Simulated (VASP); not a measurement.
# Pt in VASP: further runs

Aim: see how the results for Pt move with the level of theory and the settings. Levels: r2SCAN, r2SCAN+D3(BJ). Tasks: single point.

Everything below comes from runs of VASP 6.6.1. Logs are shortened: lines on timing, memory, paths and dates and some standing lists are left out, and cuts for length are marked.

## 1. The cell of the first run

Symmetry: Fd-3m, No. 227, cubic system. The conventional cell has a = 5.390 Å, b = 5.390 Å, c = 5.390 Å, α = 90.00°, β = 90.00°, γ = 90.00°. Within 3.1 Å of Pt (site symmetry -43m) lie 4 Pt at 2.33 Å.

This isn't the form of Pt at room conditions, which is fcc.

## 2. Single point, r2SCAN

POSCAR reads:

```
Pt
1.0
    0.0000000000      2.6951100335      2.6951100335
    2.6951100335      0.0000000000      2.6951100335
    2.6951100335      2.6951100335      0.0000000000
Pt
2
Direct
   -0.1250000000     -0.1250000000     -0.1250000000
    0.1250000000      0.1250000000      0.1250000000
```

INCAR.step1 reads:

```
SYSTEM = Pt
PREC = Accurate
ENCUT = 550
ISMEAR = -1
SIGMA = 0.05
LREAL = .FALSE.
LASPH = .TRUE.
NELM = 120
NBANDS = 17
GGA = PE
ALGO = Normal
EDIFF = 1E-5
LWAVE = .TRUE.
LCHARG = .FALSE.
GGA_COMPAT = .FALSE.
```

INCAR.step2 reads:

```
SYSTEM = Pt
PREC = Accurate
ENCUT = 550
EDIFF = 1E-6
ISMEAR = -1
SIGMA = 0.05
LREAL = .FALSE.
LASPH = .TRUE.
NELM = 120
ALGO = Normal
ISIF = 2
LWAVE = .FALSE.
LCHARG = .FALSE.
METAGGA = R2SCAN
LMIXTAU = .TRUE.
NBANDS = 17
ISTART = 1
GGA_COMPAT = .FALSE.
```

KPOINTS reads:

```
regular mesh
0
G
  10 10 10
  0 0 0
```

Potentials or basis: VASP PAW PBE potentials, release 64 (Pt).

Launch:

```
> cat potpaw_PBE.64/Pt/POTCAR > POTCAR
> cp INCAR.step1 INCAR
> mpirun -np 1 vasp_std > vasp.out
> cp INCAR.step2 INCAR
> mpirun -np 1 vasp_std > vasp.out
```

OUTCAR:

```text
SYSTEM = Pt
   PREC = Accurate
   ENCUT = 550
   EDIFF = 1E-6
   ISMEAR = -1
   LREAL = .FALSE.
   LASPH = .TRUE.
   NELM = 120
   ISIF = 2
   METAGGA = R2SCAN
   ISTART = 1

 ion  position               nearest neighbor table
   1  0.875  0.875  0.875-   2 2.33   2 2.33   2 2.33   2 2.33
   2  0.125  0.125  0.125-   1 2.33   1 2.33   1 2.33   1 2.33

  LATTYP: Found a face centered cubic cell.
 ALAT       =     5.3902200670

  Lattice vectors:

 A1 = (   0.0000000000,   2.6951100335,   2.6951100335)
 A2 = (   2.6951100335,   0.0000000000,   2.6951100335)
 A3 = (   2.6951100335,   2.6951100335,   0.0000000000)

Analysis of symmetry for initial positions (statically):
=====================================================================
 Subroutine PRICEL returns:
 Original cell was already a primitive cell.

 Routine SETGRP: Setting up the symmetry group for a
 face centered cubic supercell.

 Subroutine GETGRP returns: Found 48 space group operations
 (whereof 12 operations were pure point group operations)
 out of a pool of 48 trial point group operations.

The static configuration has the point symmetry D_3d.
 The point group associated with its full space group is O_h .

Analysis of symmetry for dynamics (positions and initial velocities):
=====================================================================
 Subroutine PRICEL returns:
 Original cell was already a primitive cell.

 Routine SETGRP: Setting up the symmetry group for a
 face centered cubic supercell.

 Subroutine GETGRP returns: Found 48 space group operations
 (whereof 12 operations were pure point group operations)
 out of a pool of 48 trial point group operations.

The dynamic configuration has the point symmetry D_3d.
 The point group associated with its full space group is O_h .

 Subroutine INISYM returns: Found 48 space group operations
 (whereof 12 operations are pure point group operations),
 and found     1 'primitive' translations

----------------------------------------------------------------------------------------

                                     Primitive cell

  volume of cell :      39.1525

  direct lattice vectors                    reciprocal lattice vectors
     0.000000000  2.695110033  2.695110033    -0.185521182  0.185521182  0.185521182
     2.695110033  0.000000000  2.695110033     0.185521182 -0.185521182  0.185521182
     2.695110033  2.695110033  0.000000000     0.185521182  0.185521182 -0.185521182

  length of vectors
     3.811461161  3.811461161  3.811461161     0.321332114  0.321332114  0.321332114

  position of ions in fractional coordinates (direct lattice)
     0.875000000  0.875000000  0.875000000
     0.125000000  0.125000000  0.125000000

  ion indices of the primitive-cell ions
   primitive index   ion index
                 1           1
                 2           2

----------------------------------------------------------------------------------------

 KPOINTS: regular mesh

Automatic generation of k-mesh.
 Grid dimensions read from file:
 generate k-points for:   10   10   10

 Generating k-lattice:

  Cartesian coordinates                     Fractional coordinates (reciprocal lattice)
    -0.018552118  0.018552118  0.018552118     0.100000000  0.000000000  0.000000000
     0.018552118 -0.018552118  0.018552118     0.000000000  0.100000000  0.000000000
     0.018552118  0.018552118 -0.018552118     0.000000000  0.000000000  0.100000000

  Length of vectors
     0.032133211  0.032133211  0.032133211

  Shift w.r.t. Gamma in fractional coordinates (k-lattice)
     0.000000000  0.000000000  0.000000000

 Subroutine IBZKPT returns following result:
 ===========================================

 Found     47 irreducible k-points:

 Following reciprocal coordinates:
            Coordinates               Weight
  0.000000  0.000000  0.000000      1.000000
  0.100000  0.000000  0.000000      8.000000
  0.200000  0.000000  0.000000      8.000000
  0.300000  0.000000  0.000000      8.000000
  0.400000  0.000000  0.000000      8.000000
  0.500000  0.000000  0.000000      4.000000
[... 16 lines left out ...]
  0.300000  0.300000  0.000000      6.000000
  0.400000  0.300000  0.000000     24.000000
 [... further k-points ...]
   k-points           NKPTS =     47   k-points in BZ     NKDIM =     47   number of bands    NBANDS=     17
   number of dos      NEDOS =    301   number of ions     NIONS =      2
   total plane-waves  NPLWV =  27000
   dimension x,y,z NGX =    30 NGY =   30 NGZ =   30
   dimension x,y,z NGXF=    60 NGYF=   60 NGZF=   60
   ions per type =               2
   NGX,Y,Z   is equivalent  to a cutoff of  13.09, 13.09, 13.09 a.u.
   NGXF,Y,Z  is equivalent  to a cutoff of  26.17, 26.17, 26.17 a.u.
 SYSTEM =  Pt
   PREC   = accura    normal or accurate (medium, high low for compatibility)
   ISTART =      1    job   : 0-new  1-cont  2-samecut
   ICHARG =      0    charge: 1-file 2-atom 10-const
   ISPIN  =      1    spin polarized calculation?
   LNONCOLLINEAR =      F non collinear calculations
   LSORBIT =      F    spin-orbit coupling
   LASPH  =      T    aspherical Exc in radial PAW
   ENCUT  =  550.0 eV  40.42 Ry    6.36 a.u.   7.29  7.29  7.29*2*pi/ulx,y,z
   NELM   =    120;   NELMIN=  2; NELMDL=  0     # of ELM steps
   EDIFF  = 0.1E-05   stopping-criterion for ELM
   LREAL  =      F    real-space projection
   EDIFFG = 0.1E-04   stopping-criterion for IOM
   NSW    =      0    number of steps for IOM
   IBRION =     -1    ionic relax: 0-MD 1-quasi-New 2-CG
   NFREE  =      0    steps in history (QN), initial steepest desc. (CG)
   ISIF   =      2    stress and relaxation
   ISYM   =      2    0-nonsym 1-usesym 2-fastsym
   POTIM  = 0.5000    time-step for ionic-motion
   TEBEG  =    0.0;   TEEND  =   0.0 temperature during run
   PSTRESS=    0.0 pullay stress
   NELECT =      20.0000    total number of electrons
   NUPDOWN=      -1.0000    fix difference up-down
   EMIN   =  10.00;   EMAX   =-10.00  energy-range for DOS
   EFERMI =   0.00;   METHOD = LEGACY
   ISMEAR =    -1;   SIGMA  =   0.05  broadening in eV -4-tet -1-fermi 0-gaus
   EFERMI_NEDOS =   21; number of points for ismear=-14 and -15
   IALGO  =     38    algorithm
   IMIX   =      4    mixing-type and parameters
     AMIX     =   0.40;   BMIX     =  1.00
     AMIX_MAG =   1.60;   BMIX_MAG =  1.00
  volume/ion in A,a.u.               =      19.58       132.11
  Fermi-wavevector in a.u.,A,eV,Ry     =   1.308675  2.473036 23.301734  1.712629
  Thomas-Fermi vector in A             =   2.439325
   LORBIT       =      0    0 simple, 1 ext, 2 COOP (PROOUT), +10 PAW based schemes
   METAGGA = R2SCAN    functional components
   LHFCALC =     F    Hartree Fock is set to
   AEXX    =    0.0000 exact exchange contribution
   IVDW    =     0    specifies the selected vdW correction
   LEPSILON=     F    determine dielectric tensor
   LRPA    =     F    only Hartree local field effects (RPA)
 non-spin polarized calculation
  energy-cutoff  :      550.00
  volume of cell :       39.15
 maximum number of plane-waves:      1167
 NGX is ok and might be reduce to    30

 number of electron      19.9999997 magnetization

 Free energy of the ion-electron system (eV)
  ---------------------------------------------------
  ext. energy  EPLUGINS =         0.00000000
  ---------------------------------------------------
  free energy    TOTEN  =      -100.04635130 eV

  energy without entropy =     -100.01895226  energy(sigma->0) =     -100.03265178

 E-fermi :   7.7678     XC(G=0): -12.4406

 val. band max:        7.7450382945   @ k =  -0.4000   0.3000   0.0000
 cond. band min:       7.7854932764   @ k =  -0.4000   0.4000   0.1000
 fundamental gap:      0.0404549819
 Fermi energy:         7.7677569219

 k-point     1 :       0.0000    0.0000    0.0000
  band No.  band energies     occupation
      1      -1.1831      2.00000
      2       1.4364      2.00000
      3       1.4364      2.00000
      4       1.8735      2.00000
      5       1.8735      2.00000
      6       1.8735      2.00000
[... 9 lines left out ...]
     16      21.1940      0.00000
     17      22.5215      0.00000

 k-point     2 :       0.1000    0.0000    0.0000
  band No.  band energies     occupation
      1      -0.9952      2.00000
      2       1.3148      2.00000
      3       1.3148      2.00000
      4       1.8537      2.00000
      5       2.0614      2.00000
      6       2.0614      2.00000
[... 9 lines left out ...]
     16      20.8260      0.00000
     17      22.0388      0.00000

 k-point     3 :       0.2000    0.0000    0.0000
  band No.  band energies     occupation
      1      -0.4751      2.00000
      2       1.2085      2.00000
      3       1.2085      2.00000
      4       1.8064      2.00000
      5       2.2981      2.00000
      6       2.2981      2.00000
[... 9 lines left out ...]
     16      21.6304      0.00000
     17      22.1668      0.00000

 k-point     4 :       0.3000    0.0000    0.0000
  band No.  band energies     occupation
      1       0.2197      2.00000
      2       1.2427      2.00000
      3       1.2427      2.00000
      4       1.7458      2.00000
      5       2.3180      2.00000
      6       2.3180      2.00000
[... 9 lines left out ...]
     16      22.1459      0.00000
     17      22.4378      0.00000

 k-point     5 :       0.4000    0.0000    0.0000
  band No.  band energies     occupation
      1       0.8106      2.00000
      2       1.4170      2.00000
      3       1.4170      2.00000
      4       1.6479      2.00000
      5       2.1019      2.00000
      6       2.1019      2.00000
[... 9 lines left out ...]
     16      22.1404      0.00000
     17      22.6573      0.00000

 k-point     6 :       0.5000    0.0000    0.0000
  band No.  band energies     occupation
      1       1.0602      2.00000
      2       1.5563      2.00000
      3       1.6064      2.00000
      4       1.6064      2.00000
      5       1.8805      2.00000
      6       1.8805      2.00000
[... 9 lines left out ...]
     16      22.1031      0.00000
     17      22.7352      0.00000

 k-point     7 :       0.1000    0.1000    0.0000
  band No.  band energies     occupation
      1      -0.9301      2.00000
      2       1.1069      2.00000
      3       1.5612      2.00000
      4       1.8596      2.00000
      5       1.8596      2.00000
      6       2.2685      2.00000
[... 9 lines left out ...]
     16      20.8395      0.00000
     17      22.2501      0.00000

 k-point     8 :       0.2000    0.1000    0.0000
  band No.  band energies     occupation
      1      -0.5124      2.00000
      2       0.9458      2.00000
      3       1.5415      2.00000
      4       1.8154      2.00000
      5       2.0148      2.00000
      6       2.5540      2.00000
[... 9 lines left out ...]
     16      20.4533      0.00000
     17      22.4453      0.00000
[... 203 lines left out ...]
      1       0.7785      2.00000
      2       1.3288      2.00000
      3       1.4949      2.00000
      4       1.5649      2.00000
      5       2.5589      2.00000
      6       2.7111      2.00000
[... 9 lines left out ...]
     16      23.3707      0.00000
     17      23.7182      0.00000

 k-point    20 :      -0.4000    0.2000    0.0000
  band No.  band energies     occupation
      1       0.8316      2.00000
      2       1.2415      2.00000
      3       1.4826      2.00000
      4       1.6539      2.00000
      5       2.3662      2.00000
      6       2.8596      2.00000
[... 9 lines left out ...]
     16      23.0297      0.00000
     17      24.4071      0.00000

 k-point    21 :      -0.3000    0.2000    0.0000
  band No.  band energies     occupation
      1       0.8666      2.00000
      2       1.0259      2.00000
      3       1.3592      2.00000
      4       1.8487      2.00000
      5       2.0188      2.00000
      6       3.1043      2.00000
[... 9 lines left out ...]
     16      22.3409      0.00000
     17      23.6505      0.00000

 k-point    22 :      -0.2000    0.2000    0.0000
  band No.  band energies     occupation
      1       0.4727      2.00000
      2       0.9291      2.00000
      3       1.4544      2.00000
      4       1.6855      2.00000
      5       2.0575      2.00000
      6       3.0193      2.00000
[... 9 lines left out ...]
     16      21.5644      0.00000
     17      22.8411      0.00000

 k-point    23 :       0.3000    0.3000    0.0000
  band No.  band energies     occupation
      1       0.5515      2.00000
      2       0.9018      2.00000
      3       1.7289      2.00000
      4       1.7289      2.00000
      5       2.5210      2.00000
      6       2.6293      2.00000
[... 9 lines left out ...]
     16      19.2032      0.00000
     17      24.8802      0.00000

 k-point    24 :       0.4000    0.3000    0.0000
  band No.  band energies     occupation
      1       0.5723      2.00000
      2       1.4499      2.00000
      3       1.5141      2.00000
      4       1.6651      2.00000
      5       2.5881      2.00000
      6       2.8359      2.00000
[... 9 lines left out ...]
     16      19.6961      0.00000
     17      25.4841      0.00000

 [... further k-points ...]

------------------------ aborting loop because EDIFF is reached ----------------------------------------

  FORCE on cell =-STRESS in cart. coord.  units (eV):
  Direction    XX          YY          ZZ          XY          YZ          ZX
  --------------------------------------------------------------------------------------
  -------------------------------------------------------------------------------------
  Total        9.0032034      9.0032034      9.0032034     -0.0000000      0.0000000     -0.0000000
  in kB      368.4241973    368.4241973    368.4241973     -0.0000000      0.0000000     -0.0000000
  external PRESSURE =     368.4241973 kB  Pullay stress =       0.0000000 kB

 VOLUME and BASIS-vectors are now :
 -----------------------------------------------------------------------------
  energy-cutoff  :      550.00
  volume of cell :       39.15
      direct lattice vectors                 reciprocal lattice vectors
     0.000000000  2.695110033  2.695110033    -0.185521182  0.185521182  0.185521182
     2.695110033  0.000000000  2.695110033     0.185521182 -0.185521182  0.185521182
     2.695110033  2.695110033  0.000000000     0.185521182  0.185521182 -0.185521182

 POSITION                                       TOTAL-FORCE (eV/Angst)
 -----------------------------------------------------------------------------------
      4.71644      4.71644      4.71644         0.000000     -0.000000     -0.000000
      0.67378      0.67378      0.67378        -0.000000      0.000000      0.000000
 -----------------------------------------------------------------------------------
    total drift:                               -0.000000      0.000000      0.000000

  FREE ENERGIE OF THE ION-ELECTRON SYSTEM (eV)
  ---------------------------------------------------
  free  energy   TOTEN  =      -100.0463512954 eV

  energy  without entropy=     -100.0189522627  energy(sigma->0) =     -100.03265178
```

Wall time 3.9 min (1 thread of Intel Xeon 8259CL, shared host); peak memory 0.19 GiB.

What came out:

* Free energy: -100.0464 eV
* Pressure: 36.8 GPa
* Band gap on the k mesh: zero (bands 10 and 11 overlap by 0.79 eV)

Caveat: the cell stands under pressure; the PAW data sets were made with another functional, which shifts forces and pressure a little; spin-orbit coupling is left out, which moves the levels of the heavy elements.

(Continued in part 2 of 2.)

The gap in the log of VASP goes by the Fermi energy; the results here count the filled bands.